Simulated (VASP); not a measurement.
# SrSiH6 (R-3) in VASP: relaxation of cell and atoms with PBEsol

Aim: the relaxation of cell and atoms of SrSiH6 with PBEsol.

Program: VASP 6.6.1. These are calculated values, not measurements. Logs are shortened: lines on timing, memory, paths and dates and some standing lists are left out, and cuts for length are marked.

### 1 The cell of the first run

Symmetry: R-3, No. 148, trigonal system. The conventional cell has a = 5.365 Å, b = 5.365 Å, c = 13.712 Å, α = 90.00°, β = 90.00°, γ = 120.00°. Sr (site symmetry -3) has 6 H at 2.03 Å within 2.7 Å. Within 2.6 Å of Si (site symmetry -3) lie 6 H at 1.93 Å. Within 2.6 Å of H (site symmetry 1) lie 1 Si at 1.93 Å and 1 Sr at 2.03 Å.

### 2 Relaxation of cell and atoms, PBEsol

INCAR reads:

```
PREC = Accurate
ENCUT = 600
EDIFF = 1E-6
ISMEAR = -1
SIGMA = 0.03
LREAL = F
LASPH = T
NELM = 60
ALGO = Normal
ISIF = 3
LWAVE = F
LCHARG = F
GGA = PS
IBRION = 2
NSW = 100
EDIFFG = -0.01
```

KPOINTS reads:

```
Automatic mesh
0
Gamma
  6 6 6
```

POSCAR reads:

```
SrSiH6
1.0
    2.6823874500      1.5486771200      4.5707864600
   -2.6823874500      1.5486771200      4.5707864600
    0.0000000000     -3.0973542400      4.5707864600
Sr Si H
1 1 6
Direct
    0.5000000000      0.5000000000      0.5000000000
    0.0000000000      0.0000000000      0.0000000000
    0.6716176500      0.8424555800      0.2422443300
    0.8424555800      0.2422443300      0.6716176500
    0.7577556700      0.3283823500      0.1575444200
    0.1575444200      0.7577556700      0.3283823500
    0.3283823500      0.1575444200      0.7577556700
    0.2422443300      0.6716176500      0.8424555800
```

Potentials or basis: VASP PAW PBE potentials, release 64 (Sr_sv, Si, H).

Command:

```bash
$ cat potpaw_PBE.64/Sr_sv/POTCAR potpaw_PBE.64/Si/POTCAR potpaw_PBE.64/H/POTCAR > POTCAR
$ mpirun -np 1 vasp_std > vasp.out
```

OUTCAR:

```text
PREC = Accurate
   ENCUT = 600
   EDIFF = 1E-6
   ISMEAR = -1
   LREAL = F
   LASPH = T
   NELM = 60
   ISIF = 3
   GGA = PS
   IBRION = 2
   NSW = 100
   EDIFFG = -0.01

 ion  position               nearest neighbor table
   1  0.500  0.500  0.500-   4 2.03   6 2.03   5 2.03   8 2.03   7 2.03   3 2.03   2 3.85   2 3.85
                             2 3.85   2 3.85   2 3.85   2 3.85
   2  0.000  0.000  0.000-   5 1.93   8 1.93   6 1.93   4 1.93   7 1.93   3 1.93   1 3.85   1 3.85
                             1 3.85   1 3.85   1 3.85   1 3.85
   3  0.672  0.842  0.242-   2 1.93   1 2.03
   4  0.842  0.242  0.672-   2 1.93   1 2.03
   5  0.758  0.328  0.158-   2 1.93   1 2.03
   6  0.158  0.758  0.328-   2 1.93   1 2.03
   7  0.328  0.158  0.758-   2 1.93   1 2.03
   8  0.242  0.672  0.842-   2 1.93   1 2.03

  LATTYP: Found a trigonal (rhomboedric) cell.
 ALAT       =     5.5213849818
 COS(alpha) =     0.5279620075

  Lattice vectors:

 A1 = (   2.6823874500,   1.5486771200,   4.5707864600)
 A2 = (  -2.6823874500,   1.5486771200,   4.5707864600)
 A3 = (   0.0000000000,  -3.0973542400,   4.5707864600)

Analysis of symmetry for initial positions (statically):
=====================================================================
 Subroutine PRICEL returns:
 Original cell was already a primitive cell.

 Routine SETGRP: Setting up the symmetry group for a
 trigonal (rhombohedral) supercell.

 Subroutine GETGRP returns: Found  6 space group operations
 (whereof  6 operations were pure point group operations)
 out of a pool of 12 trial point group operations.

The static configuration has the point symmetry S_6 .

Analysis of symmetry for dynamics (positions and initial velocities):
=====================================================================
 Subroutine PRICEL returns:
 Original cell was already a primitive cell.

 Routine SETGRP: Setting up the symmetry group for a
 trigonal (rhombohedral) supercell.

 Subroutine GETGRP returns: Found  6 space group operations
 (whereof  6 operations were pure point group operations)
 out of a pool of 12 trial point group operations.

The dynamic configuration has the point symmetry S_6 .

 Subroutine INISYM returns: Found  6 space group operations
 (whereof  6 operations are pure point group operations),
 and found     1 'primitive' translations

----------------------------------------------------------------------------------------

                                     Primitive cell

  volume of cell :     113.9265

  direct lattice vectors                    reciprocal lattice vectors
     2.682387450  1.548677120  4.570786460     0.186401111  0.107618731  0.072926910
    -2.682387450  1.548677120  4.570786460    -0.186401111  0.107618731  0.072926910
     0.000000000 -3.097354240  4.570786460     0.000000000 -0.215237462  0.072926910

  length of vectors
[... 86 lines left out ...]
   ISTART =      0    job   : 0-new  1-cont  2-samecut
   ICHARG =      2    charge: 1-file 2-atom 10-const
   ISPIN  =      1    spin polarized calculation?
   LNONCOLLINEAR =      F non collinear calculations
   LSORBIT =      F    spin-orbit coupling
   LASPH  =      T    aspherical Exc in radial PAW
   ENCUT  =  600.0 eV  44.10 Ry    6.64 a.u.  11.03 11.03 11.03*2*pi/ulx,y,z
   NELM   =     60;   NELMIN=  2; NELMDL= -5     # of ELM steps
   EDIFF  = 0.1E-05   stopping-criterion for ELM
   LREAL  =      F    real-space projection
   EDIFFG = -.1E-01   stopping-criterion for IOM
   NSW    =    100    number of steps for IOM
   IBRION =      2    ionic relax: 0-MD 1-quasi-New 2-CG
   NFREE  =      1    steps in history (QN), initial steepest desc. (CG)
   ISIF   =      3    stress and relaxation
   ISYM   =      2    0-nonsym 1-usesym 2-fastsym
   POTIM  = 0.5000    time-step for ionic-motion
   TEBEG  =    0.0;   TEEND  =   0.0 temperature during run
   PSTRESS=    0.0 pullay stress
   NELECT =      20.0000    total number of electrons
   NUPDOWN=      -1.0000    fix difference up-down
   EMIN   =  10.00;   EMAX   =-10.00  energy-range for DOS
   EFERMI =   0.00;   METHOD = LEGACY
   ISMEAR =    -1;   SIGMA  =   0.03  broadening in eV -4-tet -1-fermi 0-gaus
   EFERMI_NEDOS =   21; number of points for ismear=-14 and -15
   IALGO  =     38    algorithm
   IMIX   =      4    mixing-type and parameters
     AMIX     =   0.40;   BMIX     =  1.00
     AMIX_MAG =   1.60;   BMIX_MAG =  1.00
  volume/ion in A,a.u.               =      14.24        96.10
  Fermi-wavevector in a.u.,A,eV,Ry     =   0.916664  1.732243 11.432596  0.840272
  Thomas-Fermi vector in A             =   2.041545
   LORBIT       =      0    0 simple, 1 ext, 2 COOP (PROOUT), +10 PAW based schemes
   GGA     = PS    functional components
   LHFCALC =     F    Hartree Fock is set to
   AEXX    =    0.0000 exact exchange contribution
   IVDW    =     0    specifies the selected vdW correction
   LEPSILON=     F    determine dielectric tensor
   LRPA    =     F    only Hartree local field effects (RPA)
 conjugate gradient relaxation of ions
 non-spin polarized calculation
  energy-cutoff  :      600.00
  volume of cell :      113.93
 maximum number of plane-waves:      3817
 NGX is ok and might be reduce to    48

--------------------------------------- Ionic step        1  -------------------------------------------

 number of electron      20.0000000 magnetization

 Free energy of the ion-electron system (eV)
  ---------------------------------------------------
  ext. energy  EPLUGINS =         0.00000000
  ---------------------------------------------------
  free energy    TOTEN  =       -24.48704597 eV

  energy without entropy =      -24.48704587  energy(sigma->0) =      -24.48704592

 E-fermi :  -0.3300     XC(G=0):  -7.4872

 val. band max:       -0.7232927548   @ k =   0.5000   0.0000   0.0000
 cond. band min:       0.0092593547   @ k =   0.0000   0.0000   0.0000
 fundamental gap:      0.7325521095
 Fermi energy:        -0.3300065915
[... 551 lines left out ...]
  FREE ENERGIE OF THE ION-ELECTRON SYSTEM (eV)
  ---------------------------------------------------
  free  energy   TOTEN  =       -27.9655484450 eV

  energy  without entropy=      -27.9655484450  energy(sigma->0) =      -27.96554845

[... ionic steps 4 to 43 ...]

--------------------------------------- Ionic step       44  -------------------------------------------

 number of electron      20.0000000 magnetization

------------------------ aborting loop because EDIFF is reached ----------------------------------------
[... 520 lines left out ...]
--------------------------------------- Ionic step       46  -------------------------------------------

 number of electron      20.0000000 magnetization

 Free energy of the ion-electron system (eV)
  ---------------------------------------------------
  ext. energy  EPLUGINS =         0.00000000
  ---------------------------------------------------
  free energy    TOTEN  =       -28.92366423 eV

  energy without entropy =      -28.92366423  energy(sigma->0) =      -28.92366423

 E-fermi :   2.9709     XC(G=0):  -9.3657

 val. band max:        2.4596695568   @ k =   0.5000   0.5000   0.1667
 cond. band min:       3.4162488742   @ k =   0.0000   0.0000   0.0000
 fundamental gap:      0.9565793174
 Fermi energy:         2.9708957664
[... 467 lines left out ...]
  FREE ENERGIE OF THE ION-ELECTRON SYSTEM (eV)
  ---------------------------------------------------
  free  energy   TOTEN  =       -28.9236642317 eV

  energy  without entropy=      -28.9236642283  energy(sigma->0) =      -28.92366423

 reached required accuracy - stopping structural energy minimisation
```

CONTCAR:

```text
SrSiH6
   1.00000000000000
     2.2817423774726668    1.3173646398457712    4.1178768251066664
    -2.2817424310584835    1.3173645470324140    4.1178768251066664
     0.0000000535858174   -2.6347291868781850    4.1178768251066664
  Sr              Si              H
     1     1     6
Direct
     0.5000000000000000    0.5000000000000000    0.5000000000000000
     0.0000000000000000    0.0000000000000000    0.0000000000000000
     0.5935954763888388    0.0924361569464421    0.0899602653006156
     0.0924361569461920    0.0899602653178041    0.5935954763718998
     0.9100397346991340    0.4064045236283503    0.9075638430366193
     0.9075638430538077    0.9100397346821958    0.4064045236280996
     0.4064045236111616    0.9075638430535573    0.9100397346993845
     0.0899602653008660    0.5935954763716501    0.0924361569633805

  0.00000000E+00  0.00000000E+00  0.00000000E+00
  0.00000000E+00  0.00000000E+00  0.00000000E+00
  0.00000000E+00  0.00000000E+00  0.00000000E+00
  0.00000000E+00  0.00000000E+00  0.00000000E+00
  0.00000000E+00  0.00000000E+00  0.00000000E+00
  0.00000000E+00  0.00000000E+00  0.00000000E+00
  0.00000000E+00  0.00000000E+00  0.00000000E+00
  0.00000000E+00  0.00000000E+00  0.00000000E+00
```

Run time: 21 min. Hardware: 1 thread of Intel Xeon 6975P-C (Granite Rapids), shared host; peak memory 0.44 GiB.

Results:

| Property | Result |
| --- | --- |
| Free energy | -28.9237 eV |
| Relaxed volume | 9.28 Å³/atom |
| Relaxed cell | a = 4.889 Å, b = 4.889 Å, c = 4.889 Å, α = 55.65°, β = 55.65°, γ = 55.65° |
| Space group after relaxing (to 0.1 Å) | R-3m (No. 166) |
| Energy gained by relaxing | 554.6 meV/atom |
| Ionic steps | 46 |
| Pressure after relaxing | 0.0 GPa |
| Largest force after relaxing | 0.007 eV/Å |
| Band gap on the k mesh | 0.96 eV (least direct gap 2.38 eV) |

Forces on the atoms (eV/Å):
```
Sr   0.000  0.000  0.000
Si   0.000  0.000  0.000
H   -0.002 -0.004  0.005
H   -0.002  0.004  0.005
H   -0.004  0.000 -0.005
H    0.002 -0.004 -0.005
H    0.002  0.004 -0.005
H    0.004  0.000  0.005
```

Step by step:
```csv
step,energy change (eV),largest force (eV/Å),pressure (GPa),volume (Å³)
1,0.0000,3.2067,-3.50,113.93
3,-3.4785,0.5979,3.91,103.15
5,-3.5397,0.2121,2.03,104.18
7,-3.5839,0.1621,0.88,107.19
9,-3.6087,0.1149,-0.41,110.53
11,-3.6264,0.2663,-0.05,109.60
13,-3.6675,0.2144,-0.57,108.66
15,-3.8014,0.1667,-3.38,104.93
17,-3.8174,0.2788,-4.28,103.87
19,-3.8232,0.3467,-4.82,103.14
21,-3.8548,0.4213,-5.46,101.02
23,-3.9219,0.5142,-6.24,96.97
25,-4.2280,0.3102,-4.29,85.91
27,-4.3880,0.2033,-0.46,74.62
29,-4.3952,0.1571,0.01,74.27
31,-4.4063,0.0812,0.27,75.24
33,-4.4108,0.0613,-0.20,75.89
35,-4.4116,0.2006,0.96,75.15
37,-4.4158,0.1115,0.35,75.51
39,-4.4228,0.0777,-0.10,75.58
41,-4.4300,0.0687,-0.47,75.30
43,-4.4355,0.0416,0.17,74.13
45,-4.4363,0.0268,-0.15,74.35
46,-4.4366,0.0070,-0.01,74.27
```

Final structure:
```cif
data_structure
_symmetry_space_group_name_H-M 'P 1'
_symmetry_Int_Tables_number 1
_cell_length_a 4.8886
_cell_length_b 4.8886
_cell_length_c 4.8886
_cell_angle_alpha 55.646
_cell_angle_beta 55.646
_cell_angle_gamma 55.646
_cell_volume 74.27
loop_
_atom_site_label
_atom_site_type_symbol
_atom_site_fract_x
_atom_site_fract_y
_atom_site_fract_z
_atom_site_occupancy
Sr1 Sr 0.50000 0.50000 0.50000 1
Si1 Si 0.00000 0.00000 0.00000 1
H1 H 0.59360 0.09244 0.08996 1
H2 H 0.09244 0.08996 0.59360 1
H3 H 0.91004 0.40640 0.90756 1
H4 H 0.90756 0.91004 0.40640 1
H5 H 0.40640 0.90756 0.91004 1
H6 H 0.08996 0.59360 0.09244 1
```

Caveat: the volume moved by over 15 % at a fixed basis, so the end points are rough; the PAW data sets were made with another functional, which shifts forces and pressure a little. A k mesh can miss the band edges.
